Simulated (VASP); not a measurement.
# TePt2 (P4_2/mnm) in VASP: notebook

Runs on TePt2. Level: PBE. Tasks: single point, relaxation of cell and atoms.

All numbers are computed with VASP 6.6.1; they aren't measurements. Logs are shortened: lines on timing, memory, paths and dates and some standing lists are left out, and cuts for length are marked.

### Step 1. The cell of the first run

The structure is tetragonal, space group P4_2/mnm (No. 136). The conventional cell has a = 5.607 Å, b = 5.607 Å, c = 4.513 Å, α = 90.00°, β = 90.00°, γ = 90.00°. Te (site symmetry mmm) has 6 Pt at 2.60 to 2.64 Å within 3.4 Å. Pt (site symmetry m2m) has 3 Te at 2.60 to 2.64 Å and 1 Pt at 2.72 Å within 3.4 Å.

The cell was generated, and may not be a known phase.

### Step 2. Single point, PBE

Input file INCAR:

```
SYSTEM = TePt2
  PREC = Accurate
  ENCUT = 500
  EDIFF = 1E-6
  ISMEAR = 0
  SIGMA = 0.2
  LREAL = .FALSE.
  LASPH = .TRUE.
  NELM = 120
  ALGO = Normal
  ISIF = 2
  LWAVE = .FALSE.
  LCHARG = .TRUE.
  GGA = PE
  LELF = .TRUE.
  LVHAR = .TRUE.
  NBANDS = 35
  GGA_COMPAT = .FALSE.
```

Input file KPOINTS:

```
Automatic mesh
0
G
  3 3 4
  0 0 0
```

Input file POSCAR:

```
TePt2
1.0
    5.6068425974      0.0000000000      0.0000000000
    0.0000000000      5.6068425974      0.0000000000
    0.0000000000      0.0000000000      4.5128478841
Te Pt
2 4
Direct
    0.0000000000      0.0000000000      0.0000000000
    0.5000000000      0.5000000000      0.5000000000
    0.3282825719      0.3282825719      0.0000000000
    0.1717174281      0.8282825719      0.5000000000
    0.6717174281      0.6717174281      0.0000000000
    0.8282825719      0.1717174281      0.5000000000
```

Potentials or basis: VASP PAW PBE potentials, release 64 (Te, Pt).

On the command line:

```bash
$ cat potpaw_PBE.64/Te/POTCAR potpaw_PBE.64/Pt/POTCAR > POTCAR
$ mpirun -np 1 vasp_std > vasp.out
```

OUTCAR:

```text
SYSTEM = TePt2
   PREC = Accurate
   ENCUT = 500
   EDIFF = 1E-6
   ISMEAR = 0
   LREAL = .FALSE.
   LASPH = .TRUE.
   NELM = 120
   ISIF = 2
   GGA = PE

 ion  position               nearest neighbor table
   1  0.000  0.000  0.000-   3 2.60   5 2.60   4 2.64   6 2.64   4 2.64   6 2.64
   2  0.500  0.500  0.500-   4 2.60   6 2.60   5 2.64   3 2.64   3 2.64   5 2.64
   3  0.328  0.328  0.000-   1 2.60   2 2.64   2 2.64   5 2.72
   4  0.172  0.828  0.500-   2 2.60   1 2.64   1 2.64   6 2.72
   5  0.672  0.672  0.000-   1 2.60   2 2.64   2 2.64   3 2.72
   6  0.828  0.172  0.500-   2 2.60   1 2.64   1 2.64   4 2.72

  LATTYP: Found a simple tetragonal cell.
 ALAT       =     5.6068425974
 C/A-ratio  =     0.8048822141

  Lattice vectors:

 A1 = (   5.6068425974,   0.0000000000,   0.0000000000)
 A2 = (   0.0000000000,   5.6068425974,   0.0000000000)
 A3 = (   0.0000000000,   0.0000000000,   4.5128478841)

Analysis of symmetry for initial positions (statically):
=====================================================================
 Subroutine PRICEL returns:
 Original cell was already a primitive cell.

 Routine SETGRP: Setting up the symmetry group for a
 simple tetragonal supercell.

 Subroutine GETGRP returns: Found 16 space group operations
 (whereof  8 operations were pure point group operations)
 out of a pool of 16 trial point group operations.

The static configuration has the point symmetry D_2h.
 The point group associated with its full space group is D_4h.

Analysis of symmetry for dynamics (positions and initial velocities):
=====================================================================
 Subroutine PRICEL returns:
 Original cell was already a primitive cell.

 Routine SETGRP: Setting up the symmetry group for a
 simple tetragonal supercell.

 Subroutine GETGRP returns: Found 16 space group operations
 (whereof  8 operations were pure point group operations)
 out of a pool of 16 trial point group operations.

The dynamic configuration has the point symmetry D_2h.
 The point group associated with its full space group is D_4h.

 Subroutine INISYM returns: Found 16 space group operations
 (whereof  8 operations are pure point group operations),
 and found     1 'primitive' translations

[... 85 lines left out ...]
   NELM   =    120;   NELMIN=  2; NELMDL= -5     # of ELM steps
   EDIFF  = 0.1E-05   stopping-criterion for ELM
   LREAL  =      F    real-space projection
   EDIFFG = 0.1E-04   stopping-criterion for IOM
   NSW    =      0    number of steps for IOM
   IBRION =     -1    ionic relax: 0-MD 1-quasi-New 2-CG
   NFREE  =      0    steps in history (QN), initial steepest desc. (CG)
   ISIF   =      2    stress and relaxation
   ISYM   =      2    0-nonsym 1-usesym 2-fastsym
   POTIM  = 0.5000    time-step for ionic-motion
   TEBEG  =    0.0;   TEEND  =   0.0 temperature during run
   PSTRESS=    0.0 pullay stress
   NELECT =      52.0000    total number of electrons
   NUPDOWN=      -1.0000    fix difference up-down
   EMIN   =  10.00;   EMAX   =-10.00  energy-range for DOS
   EFERMI =   0.00;   METHOD = LEGACY
   ISMEAR =     0;   SIGMA  =   0.20  broadening in eV -4-tet -1-fermi 0-gaus
   EFERMI_NEDOS =   21; number of points for ismear=-14 and -15
   IALGO  =     38    algorithm
   IMIX   =      4    mixing-type and parameters
     AMIX     =   0.40;   BMIX     =  1.00
     AMIX_MAG =   1.60;   BMIX_MAG =  1.00
  volume/ion in A,a.u.               =      23.64       159.56
  Fermi-wavevector in a.u.,A,eV,Ry     =   1.171602  2.214007 18.676057  1.372651
  Thomas-Fermi vector in A             =   2.308043
   LORBIT       =      0    0 simple, 1 ext, 2 COOP (PROOUT), +10 PAW based schemes
   GGA     = PE    functional components
   LHFCALC =     F    Hartree Fock is set to
   AEXX    =    0.0000 exact exchange contribution
   IVDW    =     0    specifies the selected vdW correction
   LEPSILON=     F    determine dielectric tensor
   LRPA    =     F    only Hartree local field effects (RPA)
 non-spin polarized calculation
 Gauss-broadening in eV      SIGMA  =   0.20
  energy-cutoff  :      500.00
  volume of cell :      141.87
 maximum number of plane-waves:      3632
 NGX is ok and might be reduce to    42

 number of electron      51.9999999 magnetization

 Free energy of the ion-electron system (eV)
  ---------------------------------------------------
  ext. energy  EPLUGINS =         0.00000000
  ---------------------------------------------------
  free energy    TOTEN  =       -28.71378313 eV

  energy without entropy =      -28.67845107  energy(sigma->0) =      -28.69611710

 E-fermi :   6.7532     XC(G=0): -10.5820

 val. band max:        6.6470814697   @ k =   0.3333   0.0000   0.5000
 cond. band min:       6.8351317763   @ k =   0.3333   0.0000   0.0000
 fundamental gap:      0.1880503066
 Fermi energy:         6.7532354186

 k-point     1 :       0.0000    0.0000    0.0000
  band No.  band energies     occupation
      1      -6.5307      2.00000
      2      -5.4866      2.00000
      3       0.3523      2.00000
      4       0.8741      2.00000
      5       0.8741      2.00000
      6       1.6712      2.00000
[... 331 lines left out ...]
     34      13.3822      0.00000
     35      13.9673      0.00000

------------------------ aborting loop because EDIFF is reached ----------------------------------------

  FORCE on cell =-STRESS in cart. coord.  units (eV):
  Direction    XX          YY          ZZ          XY          YZ          ZX
  --------------------------------------------------------------------------------------
  -------------------------------------------------------------------------------------
  Total       -0.2614163     -0.2614163     -0.1294400     -0.0000000      0.0000000      0.0000000
  in kB       -2.9522680     -2.9522680     -1.4618130     -0.0000000      0.0000000      0.0000000
  external PRESSURE =      -2.4554496 kB  Pullay stress =       0.0000000 kB

 VOLUME and BASIS-vectors are now :
 -----------------------------------------------------------------------------
  energy-cutoff  :      500.00
  volume of cell :      141.87
      direct lattice vectors                 reciprocal lattice vectors
     5.606842597  0.000000000  0.000000000     0.178353500  0.000000000  0.000000000
     0.000000000  5.606842597  0.000000000     0.000000000  0.178353500  0.000000000
     0.000000000  0.000000000  4.512847884     0.000000000  0.000000000  0.221589565

 POSITION                                       TOTAL-FORCE (eV/Angst)
 -----------------------------------------------------------------------------------
      0.00000      0.00000      0.00000         0.000000      0.000000      0.000000
      2.80342      2.80342      2.25642         0.000000      0.000000      0.000000
      1.84063      1.84063      0.00000        -0.002300     -0.002300      0.000000
      0.96279      4.64405      2.25642         0.002300     -0.002300      0.000000
      3.76621      3.76621      0.00000         0.002300      0.002300     -0.000000
      4.64405      0.96279      2.25642        -0.002300      0.002300      0.000000
 -----------------------------------------------------------------------------------
    total drift:                                0.000000     -0.000000     -0.000000

  FREE ENERGIE OF THE ION-ELECTRON SYSTEM (eV)
  ---------------------------------------------------
  free  energy   TOTEN  =       -28.7137831296 eV

  energy  without entropy=      -28.6784510655  energy(sigma->0) =      -28.69611710
```

OSZICAR:

```text
N       E                     dE             d eps       ncg     rms          rms(c)
DAV:   1     0.280823248949E+03    0.28082E+03   -0.23158E+04   630   0.128E+03
DAV:   2    -0.164528163338E+02   -0.29728E+03   -0.27977E+03   727   0.257E+02
DAV:   3    -0.291833122212E+02   -0.12730E+02   -0.12393E+02   747   0.496E+01
DAV:   4    -0.294039797406E+02   -0.22067E+00   -0.22014E+00   766   0.714E+00
DAV:   5    -0.294075877637E+02   -0.36080E-02   -0.36076E-02   724   0.891E-01    0.165E+01
DAV:   6    -0.288465059774E+02    0.56108E+00   -0.10091E+00   706   0.574E+00    0.943E+00
DAV:   7    -0.287174282332E+02    0.12908E+00   -0.25911E-01   701   0.235E+00    0.250E+00
DAV:   8    -0.287158235974E+02    0.16046E-02   -0.31182E-02   696   0.919E-01    0.965E-01
DAV:   9    -0.287143166455E+02    0.15070E-02   -0.26171E-03   661   0.239E-01    0.527E-01
DAV:  10    -0.287137754677E+02    0.54118E-03   -0.16416E-03   693   0.198E-01    0.128E-01
DAV:  11    -0.287137824167E+02   -0.69490E-05   -0.67057E-05   709   0.389E-02    0.117E-02
DAV:  12    -0.287137831296E+02   -0.71292E-06   -0.25051E-06   589   0.781E-03
   1 F= -.28713783E+02 E0= -.28696117E+02  d E =-.353321E-01
```

Run time: 33 s. Hardware: 1 thread of Intel Xeon 8481C, shared host; peak memory 0.25 GiB.

What came out:

- Free energy: -28.7138 eV
- Pressure: -0.2 GPa
- Largest force: 0.003 eV/Å
- Band gap on the k mesh: zero (bands 26 and 27 overlap by 1.18 eV)

Forces on the atoms (eV/Å):
```
Te   0.000  0.000  0.000
Te   0.000  0.000  0.000
Pt  -0.002 -0.002  0.000
Pt   0.002 -0.002  0.000
Pt   0.002  0.002  0.000
Pt  -0.002  0.002  0.000
```

Stress tensor (GPa, compression positive):
```
-0.30  0.00  0.00
 0.00 -0.30  0.00
 0.00  0.00 -0.15
```

Caveat: the k points lie up to 0.37 Å⁻¹ apart, too coarse for converged energies and pressures of a metal; spin-orbit coupling is left out, which moves the levels of the heavy elements.

### Step 3. Relaxation of cell and atoms, PBE

This run uses another cell than the first one, of 18.02 Å³/atom.

Input file INCAR:

```
PREC = Accurate ; ENCUT = 500
EDIFF = 1E-7 ; ISMEAR = 0
SIGMA = 0.2 ; LREAL = F
LASPH = T ; NELM = 120
ALGO = Normal ; ISIF = 3
LWAVE = F ; LCHARG = F
GGA = PE ; IBRION = 2
NSW = 36 ; EDIFFG = -0.08
GGA_COMPAT = F ; NELMIN = 4
```

Input file KPOINTS:

```
Automatic mesh
0
Gamma
  3 3 4
```

Input file POSCAR:

```
TePt2
1.0
    5.4371783000      0.0000000000      0.0000000000
    0.0000000000      5.4371783000      0.0000000000
    0.0000000000      0.0000000000      3.6567263300
Te Pt
2 4
Direct
    0.0000000000      0.0000000000      0.0000000000
    0.5000000000      0.5000000000      0.5000000000
    0.3071000000      0.3071000000      0.0000000000
    0.1929000000      0.8071000000      0.5000000000
    0.6929000000      0.6929000000      0.0000000000
    0.8071000000      0.1929000000      0.5000000000
```

Potentials or basis: VASP PAW PBE potentials, release 64 (Te, Pt).

On the command line:

```bash
$ cat potpaw_PBE.64/Te/POTCAR potpaw_PBE.64/Pt/POTCAR > POTCAR
$ mpirun -np 1 vasp_std > vasp.out
```

Run time: 3.7 min. Hardware: 1 thread of Intel Xeon 8481C, shared host; peak memory 0.22 GiB.

The run converged. Its results:

- Free energy: -28.6972 eV
- Relaxed volume: 23.62 Å³/atom
- Relaxed cell: a = 5.600 Å, b = 5.600 Å, c = 4.519 Å, α = 90.00°, β = 90.00°, γ = 90.00°
- Space group after relaxing (to 0.1 Å): P4_2/mnm (No. 136)
- Energy gained by relaxing: 1067.5 meV/atom
- Ionic steps: 16
- Pressure after relaxing: -0.2 GPa
- Largest force after relaxing: 0.044 eV/Å
- Band gap on the k mesh: zero (bands 26 and 27 overlap by 1.17 eV)

Forces in eV/Å, atoms in the order of the input:
```
Te   0.000  0.000  0.000
Te   0.000  0.000  0.000
Pt  -0.031 -0.031  0.000
Pt   0.031 -0.031  0.000
Pt   0.031  0.031  0.000
Pt  -0.031  0.031  0.000
```

Stress tensor (GPa, compression positive):
```
-0.09  0.00  0.00
 0.00 -0.09  0.00
 0.00  0.00 -0.42
```

The path:
| step | energy change (eV) | largest force (eV/Å) | pressure (GPa) | volume (Å³) |
| --- | --- | --- | --- | --- |
| 1 | 0.0000 | 0.8324 | 63.43 | 108.10 |
| 2 | 2.8518 | 0.0705 | -11.60 | 261.54 |
| 3 | -5.3965 | 0.8520 | -5.21 | 153.77 |
| 4 | -5.5229 | 0.8460 | -2.58 | 148.66 |
| 5 | -5.5552 | 0.8280 | 0.03 | 144.53 |
| 6 | -5.5544 | 0.8325 | -0.51 | 145.33 |
| 7 | -5.7083 | 0.8079 | -0.93 | 145.42 |
| 8 | -6.2030 | 0.5575 | -1.97 | 145.44 |
| 9 | -5.4198 | 3.7591 | 2.98 | 144.51 |
| 10 | -6.3153 | 0.3202 | -2.15 | 145.37 |
| 11 | -6.3583 | 0.3973 | -1.74 | 145.18 |
| 12 | -6.3670 | 0.1061 | -1.98 | 145.25 |
| 13 | -6.2353 | 0.8093 | 6.41 | 134.56 |
| 14 | -6.3947 | 0.2719 | 0.14 | 141.99 |
| 15 | -6.4001 | 0.1123 | -0.38 | 141.54 |
| 16 | -6.4048 | 0.0441 | -0.20 | 141.73 |

Final structure:
```cif
data_structure
_symmetry_space_group_name_H-M 'P 1'
_symmetry_Int_Tables_number 1
_cell_length_a 5.6000
_cell_length_b 5.6000
_cell_length_c 4.5194
_cell_angle_alpha 90.000
_cell_angle_beta 90.000
_cell_angle_gamma 90.000
_cell_volume 141.73
loop_
_atom_site_label
_atom_site_type_symbol
_atom_site_fract_x
_atom_site_fract_y
_atom_site_fract_z
_atom_site_occupancy
Te1 Te 0.00000 0.00000 0.00000 1
Te2 Te 0.50000 0.50000 0.50000 1
Pt1 Pt 0.32859 0.32859 0.00000 1
Pt2 Pt 0.17141 0.82859 0.50000 1
Pt3 Pt 0.67141 0.67141 0.00000 1
Pt4 Pt 0.82859 0.17141 0.50000 1
```

Levels at points of the mesh, in eV from the Fermi level:
```tsv
k point	band 22	band 23	band 24	band 25	band 26	band 27	band 28	band 29	band 30	band 31
(0.00, 0.00, 0.00)	-1.14	-1.10	-0.52	-0.52	0.58	1.28	1.96	1.96	2.00	2.79
(0.00, 0.00, 0.50)	-1.25	-1.12	-1.12	-0.60	-0.60	-0.51	-0.51	3.73	3.73	4.58
```

Caveat: the k points lie up to 0.37 Å⁻¹ apart in the final cell, too coarse for converged energies and pressures of a metal; the volume moved by over 15 % at a fixed basis, so the end points are rough; spin-orbit coupling is left out, which moves the levels of the heavy elements; the relaxation stopped at a loose force limit of 0.08 eV/Å, so its end isn't a converged minimum.

The gap in the log of VASP goes by the Fermi energy; the results here count the filled bands.